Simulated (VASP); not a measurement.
# Hf in VASP: a series of runs, part 2 of 3

VASP 6.6.1. Earlier steps stand in the parts before.

### 4 Single point, r2SCANh

The input, POSCAR:

```
Hf
1.0
    3.1967000000      0.0000000000      0.0000000000
   -1.5983500000      2.7684234083      0.0000000000
    0.0000000000      0.0000000000      5.0578000000
Hf
2
Direct
    0.6666666667      0.3333333333      0.7500000000
    0.3333333333      0.6666666667      0.2500000000
```

The input, INCAR.step1:

```
PREC     = Accurate       # precision mode
ENCUT    = 520            # plane-wave cutoff, eV
EDIFF    = 1E-5           # SCF threshold, eV
ISMEAR   = -1             # smearing method
SIGMA    = 0.05           # smearing width, eV
LREAL    = F              # projectors in reciprocal space
LASPH    = T              # aspherical terms in the spheres
NELM     = 80             # most SCF steps
ALGO     = Normal         # electronic algorithm
ISIF     = 2              # what is computed and relaxed
LWAVE    = T              # write WAVECAR
LCHARG   = F              # write CHGCAR
GGA      = PE             # functional
NBANDS   = 17             # bands
```

The input, INCAR.step2:

```
PREC     = Accurate       # precision mode
ENCUT    = 520            # plane-wave cutoff, eV
EDIFF    = 1E-7           # SCF threshold, eV
ISMEAR   = -1             # smearing method
SIGMA    = 0.05           # smearing width, eV
LREAL    = F              # projectors in reciprocal space
LASPH    = T              # aspherical terms in the spheres
NELM     = 80             # most SCF steps
ALGO     = Normal         # electronic algorithm
ISIF     = 2              # what is computed and relaxed
LWAVE    = F              # write WAVECAR
LCHARG   = F              # write CHGCAR
METAGGA  = R2SCAN         # meta-GGA
LHFCALC  = T              # exact exchange
AEXX     = 0.1            # exact-exchange fraction
LMIXTAU  = T            
PRECFOCK = Normal       
ISTART   = 1            
NBANDS   = 17             # bands
```

The input, KPOINTS:

```
Automatic mesh
0
Gamma
  5 5 3
```

Potentials or basis: VASP PAW PBE potentials, release 64 (Hf_pv).

Launch:

```
$ cat potpaw_PBE.64/Hf_pv/POTCAR > POTCAR
$ cp INCAR.step1 INCAR
$ mpirun -np 1 vasp_std > vasp.out
$ cp INCAR.step2 INCAR
$ mpirun -np 1 vasp_std > vasp.out
```

OUTCAR:

```text
PREC = Accurate
   ENCUT = 520
   EDIFF = 1E-7
   ISMEAR = -1
   LREAL = F
   LASPH = T
   NELM = 80
   ISIF = 2
   METAGGA = R2SCAN
   LHFCALC = T
   AEXX = 0.1
   PRECFOCK = Normal
   ISTART = 1

 ion  position               nearest neighbor table
   1  0.667  0.333  0.750-   2 3.13   2 3.13   2 3.13   2 3.13   2 3.13   2 3.13
   2  0.333  0.667  0.250-   1 3.13   1 3.13   1 3.13   1 3.13   1 3.13   1 3.13

  LATTYP: Found a hexagonal cell.
 ALAT       =     3.1967000000
 C/A-ratio  =     1.5821941377

  Lattice vectors:

 A1 = (   3.1967000000,   0.0000000000,   0.0000000000)
 A2 = (  -1.5983500000,   2.7684234083,   0.0000000000)
 A3 = (   0.0000000000,   0.0000000000,   5.0578000000)

Analysis of symmetry for initial positions (statically):
=====================================================================
 Subroutine PRICEL returns:
 Original cell was already a primitive cell.

 Routine SETGRP: Setting up the symmetry group for a
 hexagonal supercell.

 Subroutine GETGRP returns: Found 24 space group operations
 (whereof 12 operations were pure point group operations)
 out of a pool of 24 trial point group operations.

The static configuration has the point symmetry D_3d.
 The point group associated with its full space group is D_6h.

Analysis of symmetry for dynamics (positions and initial velocities):
=====================================================================
 Subroutine PRICEL returns:
 Original cell was already a primitive cell.

 Routine SETGRP: Setting up the symmetry group for a
 hexagonal supercell.

 Subroutine GETGRP returns: Found 24 space group operations
 (whereof 12 operations were pure point group operations)
 out of a pool of 24 trial point group operations.

The dynamic configuration has the point symmetry D_3d.
 The point group associated with its full space group is D_6h.

 Subroutine INISYM returns: Found 24 space group operations
 (whereof 12 operations are pure point group operations),
 and found     1 'primitive' translations

----------------------------------------------------------------------------------------

                                     Primitive cell

  volume of cell :      44.7606

  direct lattice vectors                    reciprocal lattice vectors
     3.196700000  0.000000000  0.000000000     0.312822598  0.180608211  0.000000000
    -1.598350000  2.768423408  0.000000000     0.000000000  0.361216423  0.000000000
     0.000000000  0.000000000  5.057800000     0.000000000  0.000000000  0.197714421

  length of vectors
     3.196700000  3.196700000  5.057800000     0.361216423  0.361216423  0.197714421

  position of ions in fractional coordinates (direct lattice)
     0.666666667  0.333333333  0.750000000
     0.333333333  0.666666667  0.250000000

  ion indices of the primitive-cell ions
   primitive index   ion index
                 1           1
                 2           2

[... 24 lines left out ...]
 Found     10 irreducible k-points:

 Following reciprocal coordinates:
            Coordinates               Weight
  0.000000  0.000000  0.000000      1.000000
  0.200000  0.000000  0.000000      6.000000
  0.400000  0.000000  0.000000      6.000000
  0.200000  0.200000  0.000000      6.000000
  0.400000  0.200000  0.000000      6.000000
  0.000000  0.000000  0.333333      2.000000
  0.200000  0.000000  0.333333     12.000000
  0.400000  0.000000  0.333333     12.000000
  0.200000  0.200000  0.333333     12.000000
  0.400000  0.200000  0.333333     12.000000
   k-points           NKPTS =     10   k-points in BZ     NKDIM =     75   number of bands    NBANDS=     17
   number of dos      NEDOS =    301   number of ions     NIONS =      2
   total plane-waves  NPLWV =  23040
   dimension x,y,z NGX =    24 NGY =   24 NGZ =   40
   dimension x,y,z NGXF=    48 NGYF=   48 NGZF=   80
   ions per type =               2
   NGX,Y,Z   is equivalent  to a cutoff of  12.48, 12.48, 13.15 a.u.
   NGXF,Y,Z  is equivalent  to a cutoff of  24.96, 24.96, 26.30 a.u.
 SYSTEM =  unknown system
   PREC   = accura    normal or accurate (medium, high low for compatibility)
   ISTART =      1    job   : 0-new  1-cont  2-samecut
   ICHARG =      0    charge: 1-file 2-atom 10-const
   ISPIN  =      1    spin polarized calculation?
   LNONCOLLINEAR =      F non collinear calculations
   LSORBIT =      F    spin-orbit coupling
   LASPH  =      T    aspherical Exc in radial PAW
   ENCUT  =  520.0 eV  38.22 Ry    6.18 a.u.   5.94  5.94  9.40*2*pi/ulx,y,z
   NELM   =     80;   NELMIN=  2; NELMDL=  0     # of ELM steps
   EDIFF  = 0.1E-06   stopping-criterion for ELM
   LREAL  =      F    real-space projection
   EDIFFG = 0.1E-05   stopping-criterion for IOM
   NSW    =      0    number of steps for IOM
   IBRION =     -1    ionic relax: 0-MD 1-quasi-New 2-CG
   NFREE  =      0    steps in history (QN), initial steepest desc. (CG)
   ISIF   =      2    stress and relaxation
   ISYM   =      3    0-nonsym 1-usesym 2-fastsym
   POTIM  = 0.5000    time-step for ionic-motion
   TEBEG  =    0.0;   TEEND  =   0.0 temperature during run
   PSTRESS=    0.0 pullay stress
   NELECT =      20.0000    total number of electrons
   NUPDOWN=      -1.0000    fix difference up-down
   EMIN   =  10.00;   EMAX   =-10.00  energy-range for DOS
   EFERMI =   0.00;   METHOD = LEGACY
   ISMEAR =    -1;   SIGMA  =   0.05  broadening in eV -4-tet -1-fermi 0-gaus
   EFERMI_NEDOS =   21; number of points for ismear=-14 and -15
   IALGO  =     38    algorithm
   IMIX   =      1    mixing-type and parameters
     AMIX     =   0.40;   BMIX     =  1.00
     AMIX_MAG =   1.60;   BMIX_MAG =  1.00
  volume/ion in A,a.u.               =      22.38       151.03
  Fermi-wavevector in a.u.,A,eV,Ry     =   1.251563  2.365112 21.312311  1.566411
  Thomas-Fermi vector in A             =   2.385505
   LORBIT       =      0    0 simple, 1 ext, 2 COOP (PROOUT), +10 PAW based schemes
   METAGGA = R2SCAN    functional components
   LHFCALC =     T    Hartree Fock is set to
   PRECFOCK=normal    Normal, Fast or Accurate (Low or Medium for compatibility)
   ENCUT4O =  -1.0   cutoff for four orbital integrals eV
   NKREDX  =     1    reduce k-point grid by
   NKREDY  =     1    reduce k-point grid by
   NKREDZ  =     1    reduce k-point grid by
   AEXX    =    0.1000 exact exchange contribution
   HFSCREEN=    0.0000 screening length (either q_TF or 0.3 A-1)
   HFSCREENC=   0.0000 screening length for correlation (either q_TF or 0.3 A-1)
   ENCUTFOCK=  -1.0 apply spherical cutoff to Coloumb kernel
   IVDW    =     0    specifies the selected vdW correction
   LEPSILON=     F    determine dielectric tensor
   LRPA    =     F    only Hartree local field effects (RPA)
 non-spin polarized calculation
  energy-cutoff  :      520.00
  volume of cell :       44.76
 maximum number of plane-waves:      1216
 NGX is ok and might be reduce to    24

 number of electron      20.0000004 magnetization

 Free energy of the ion-electron system (eV)
  ---------------------------------------------------
  ext. energy  EPLUGINS =         0.00000000
  ---------------------------------------------------
  free energy    TOTEN  =       -85.51007962 eV

  energy without entropy =      -85.49634474  energy(sigma->0) =      -85.50321218

 E-fermi :   4.8466     XC(G=0): -11.0607

 val. band max:        4.6914822523   @ k =   0.4000   0.2000   0.3333
 cond. band min:       4.8721032864   @ k =   0.2000   0.0000   0.3333
 fundamental gap:      0.1806210340
 Fermi energy:         4.8466012888

 k-point     1 :       0.0000    0.0000    0.0000
  band No.  band energies     occupation
      1     -28.3996      2.00000
      2     -27.6033      2.00000
      3     -27.6033      2.00000
      4     -27.4707      2.00000
      5     -27.4707      2.00000
      6     -27.4655      2.00000
[... 177 lines left out ...]
      4     -27.7980      2.00000
      5     -27.6885      2.00000
      6     -27.6150      2.00000
[... 9 lines left out ...]
     16      11.4015      0.00000
     17      12.7304      0.00000

------------------------ aborting loop because EDIFF is reached ----------------------------------------

  FORCE on cell =-STRESS in cart. coord.  units (eV):
  Direction    XX          YY          ZZ          XY          YZ          ZX
  --------------------------------------------------------------------------------------
  -------------------------------------------------------------------------------------
  Total       -0.3753241     -0.3753241     -0.6398151      0.0000000      0.0000000      0.0000000
  in kB      -13.4344835    -13.4344835    -22.9017691      0.0000000      0.0000000      0.0000000
  external PRESSURE =     -16.5902454 kB  Pullay stress =       0.0000000 kB

 VOLUME and BASIS-vectors are now :
 -----------------------------------------------------------------------------
  energy-cutoff  :      520.00
  volume of cell :       44.76
      direct lattice vectors                 reciprocal lattice vectors
     3.196700000  0.000000000  0.000000000     0.312822598  0.180608211  0.000000000
    -1.598350000  2.768423408  0.000000000     0.000000000  0.361216423  0.000000000
     0.000000000  0.000000000  5.057800000     0.000000000  0.000000000  0.197714421

 POSITION                                       TOTAL-FORCE (eV/Angst)
 -----------------------------------------------------------------------------------
      1.59835      0.92281      3.79335        -0.000000      0.000000      0.000000
     -0.00000      1.84562      1.26445         0.000000     -0.000000      0.000000
 -----------------------------------------------------------------------------------
    total drift:                               -0.000000      0.000000      0.000000

  FREE ENERGIE OF THE ION-ELECTRON SYSTEM (eV)
  ---------------------------------------------------
  free  energy   TOTEN  =       -85.5100796175 eV

  energy  without entropy=      -85.4963447399  energy(sigma->0) =      -85.50321218
```

Wall time 37 min (1 thread of Intel Xeon Platinum 8375C at 2.90GHz (Ice Lake), shared host); peak memory 0.17 GiB.

What came out:

| Property | Result |
| --- | --- |
| Free energy | -85.5101 eV |
| Pressure | -1.7 GPa |
| Band gap on the k mesh | zero (bands 10 and 11 overlap by 1.75 eV) |

Caveat: the k points lie up to 0.45 Å⁻¹ apart, too coarse for converged energies and pressures of a metal; the PAW data sets were made with another functional, which shifts forces and pressure a little; spin-orbit coupling is left out, which moves the levels of the heavy elements.

### 5 Single point, PBE0

This run uses another cell than the first one, of 22.83 Å³/atom.

The input, POSCAR:

```
Hf
1.0
    3.2178708157      0.0000000000      0.0000000000
   -1.6089354078      2.7867578725      0.0000000000
    0.0000000000      0.0000000000      5.0912963404
Hf
2
Direct
    0.6666666667      0.3333333333      0.7500000000
    0.3333333333      0.6666666667      0.2500000000
```

The input, INCAR.step1:

```
ALGO = Normal
EDIFF = 1E-5
ENCUT = 520
GGA = PE
ISIF = 2
ISMEAR = -1
LASPH = T
LCHARG = F
LREAL = F
LWAVE = T
NBANDS = 17
NELM = 60
PREC = Accurate
SIGMA = 0.05
```

The input, INCAR.step2:

```
AEXX = 0.25
ALGO = Normal
EDIFF = 1E-6
ENCUT = 520
GGA = PE
ISIF = 2
ISMEAR = -1
ISTART = 1
LASPH = T
LCHARG = F
LHFCALC = T
LREAL = F
LWAVE = F
NBANDS = 17
NELM = 60
PREC = Accurate
PRECFOCK = Normal
SIGMA = 0.05
```

The input, KPOINTS:

```
k-points
0
Gamma
  6 6 4
```

Launch:

```
$ cat potpaw_PBE.64/Hf_pv/POTCAR > POTCAR
$ cp INCAR.step1 INCAR
$ mpirun -np 1 vasp_std > vasp.out
$ cp INCAR.step2 INCAR
$ mpirun -np 1 vasp_std > vasp.out
```

It took 1.6 h on 1 thread of Intel Xeon Platinum 8488C (Sapphire Rapids), shared host; peak memory 0.18 GiB.

The run converged. Its results:

- Free energy: -24.5726 eV
- Pressure: -2.0 GPa
- Band gap on the k mesh: zero (bands 10 and 11 overlap by 2.96 eV)

Stress tensor (GPa, compression positive):
```
-2.14  0.00  0.00
 0.00 -2.14  0.00
 0.00  0.00 -1.68
```

Levels at points of the mesh, in eV from the Fermi level:
```tsv
k point	band 7	band 8	band 9	band 10	band 11	band 12	band 13	band 14
(0.00, 0.00, 0.00)	-8.99	-4.73	0.25	1.92	1.92	2.26	2.81	2.81
(0.50, 0.00, 0.00)	-4.41	-3.64	-3.03	-1.81	1.37	1.57	2.38	6.82
(0.00, 0.00, 0.50)	-6.79	-6.78	0.38	0.38	1.79	1.79	1.79	1.79
(0.50, 0.00, 0.50)	-4.33	-4.33	-1.64	-1.63	1.28	1.38	3.45	3.48
```

Caveat: the k points lie up to 0.38 Å⁻¹ apart, too coarse for converged energies and pressures of a metal; the PAW data sets were made with another functional, which shifts forces and pressure a little; spin-orbit coupling is left out, which moves the levels of the heavy elements.

(Part 2 of 3 ends here.)

The gap in the log of VASP goes by the Fermi energy; the results here count the filled bands.